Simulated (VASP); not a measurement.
Here is a VASP 6.6.1 calculation.

Contents of INCAR:

```
SYSTEM = Br
  PREC = Accurate
  ENCUT = 520
  EDIFF = 1E-6
  ISMEAR = -1
  SIGMA = 0.05
  LREAL = .FALSE.
  LASPH = .TRUE.
  NELM = 100
  ALGO = Normal
  ISIF = 2
  LWAVE = .FALSE.
  LCHARG = .FALSE.
  GGA = PE
  NBANDS = 14
```

The input KPOINTS:

```
regular mesh
0
G
  14 14 14
  0 0 0
```

The input POSCAR:

```
Br
1.0
    0.0000000000      3.4721229931      3.4721229931
    3.4721229931      0.0000000000      3.4721229931
    3.4721229931      3.4721229931      0.0000000000
Br
2
Direct
    0.0000000000      0.0000000000      0.0000000000
    0.2500000000      0.2500000000      0.2500000000
```

Potentials or basis: VASP PAW PBE potentials, release 64 (Br).

Command:

```bash
$ cat potpaw_PBE.64/Br/POTCAR > POTCAR
$ mpirun -np 1 vasp_std > vasp.out
```

**Question.** What does it give for the pressure?

**Answer.** 0.4 GPa.

**Question.** Estimate the band gap on the k mesh.

**Answer.** Zero (band 7 reaches -0.76 eV, above the bottom of band 8 at -2.02 eV).

Cost: the PBE single point behind this (2 atoms in its input) needed 50 s (wall time) on one MPI rank of Intel Xeon Platinum 8559C (Emerald Rapids). The host was shared, so the time is rough.
